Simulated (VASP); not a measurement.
Set up this calculation in VASP 6.6.1, as the native input.

```yaml
Task: single point
Functional: PBE
Potentials_or_basis: VASP PAW PBE potentials, release 64 (Nd_3, Sc_sv, Cl), 4f in core
Cutoff: 500 eV
k_mesh: 4 × 4 × 4
Occupations: gaussian, width 0.1 eV
Spin: no spin polarisation
Dipole_correction: no
Further_INCAR_settings: ALGO = Normal; EDIFF = 1e-06; NBANDS = 32
```

The structure of Nd2ScCl2 lies in POSCAR:

```
Nd2ScCl2
1.0
    5.9652684536      0.0000000000      0.0000000000
    0.0000000000      5.9652684536      0.0000000000
    0.0000000000      0.0000000000      8.8936224176
Nd Sc Cl
2 1 2
Direct
    0.0000000000      0.5000000000      0.0000000000
    0.5000000000      0.0000000000      0.0000000000
    0.5000000000      0.5000000000      0.0000000000
    0.5000000000      0.5000000000      0.7313864670
    0.5000000000      0.5000000000      0.2686135330
```

The cell was generated, and may not be a known phase.

The input as run:

INCAR

```
PREC     = Accurate       # precision mode
ENCUT    = 500            # plane-wave cutoff, eV
EDIFF    = 1E-6           # SCF threshold, eV
ISMEAR   = 0              # smearing method
SIGMA    = 0.1            # smearing width, eV
LREAL    = False          # projectors in reciprocal space
LASPH    = True           # aspherical terms in the spheres
NELM     = 200            # most SCF steps
ALGO     = Normal         # electronic algorithm
ISIF     = 2              # what is computed and relaxed
LWAVE    = False          # write WAVECAR
LCHARG   = False          # write CHGCAR
GGA      = PE             # functional
NBANDS   = 32             # bands
GGA_COMPAT= False        
LMAXMIX  = 6              # l up to which the mixer works
```

KPOINTS

```
regular mesh
0
Gamma
  4 4 4
```

Potentials or basis: VASP PAW PBE potentials, release 64 (Nd_3, Sc_sv, Cl), 4f in core.

Command:

```console
$ cat potpaw_PBE.64/Nd_3/POTCAR potpaw_PBE.64/Sc_sv/POTCAR potpaw_PBE.64/Cl/POTCAR > POTCAR
$ mpirun -np 1 vasp_std > vasp.out
```

Results of the run:

| Quantity | Value |
| --- | --- |
| Pressure | 0.0 GPa |
| Largest force | 0.030 eV/Å |
| Band gap on the k mesh | zero (an odd number of electrons rules out a gap without spin polarisation) |

Caveat: spin-orbit coupling is left out, which moves the levels of the heavy elements; this functional lacks dispersion, which binds layers or chains, so the pressure and a relaxed spacing across them are unreliable; the 4f electrons are frozen in the core, so they carry no moment and show no levels; the run has no spin polarisation.

It took 2.1 min on 1 thread of Intel(R) Xeon(R) 6975P-C (Granite Rapids) (shared host), peak memory 0.51 GiB.
